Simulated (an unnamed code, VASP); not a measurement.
One calculation of Y, two programs

```
Y
1.0
     0.00000    2.40729    2.64802
     2.40729    0.00000    2.64802
     2.40729    2.40729    0.00000
Y
1
Direct
  0.00000 0.00000 0.00000
```

Alike in both runs: task single point; functional r2SCAN; k mesh 18 × 18 × 18; occupations gaussian, width 0.15 eV; no spin polarisation.

|  | VASP | unnamed code |
| --- | --- | --- |
| version | VASP 6.6.1 | unnamed code |
| potentials or method | VASP PAW PBE potentials, release 64 (Y_sv) | scalar-relativistic, plane waves, PAW |
| plane-wave cutoff (eV) | 520 | 500 |
| valence electrons in the cell | 11 | 11 |

|  | VASP | unnamed code | unnamed code less VASP |
| --- | --- | --- | --- |
| gap on the k mesh at the Fermi level (eV) | none | none | - |
| pressure (GPa) | 3.3 | 3.3 | -0.07 |
| traceless stress, the component that is largest in VASP (GPa) | -1.25 | -1.27 | -0.014 |

VASP's potentials were made for PBE, not for r2SCAN. A gap of «none» marks a metal or a gap that the smearing closes. The functional is the same, so the differences come from potentials, cutoffs and numerics.

How long it took:

- unnamed code: 18 s of wall time on 1 thread of an Arm Neoverse V1, started by `dft run input.yaml --threads 1 --pin off --max-ram 2560MiB --backend cpu --events-out ev --progress --plain --runs-dir out`.

Each time is that of a single run on a shared host, so it is rough. A run may also have computed things that aren't shown. The unnamed code was a development build.
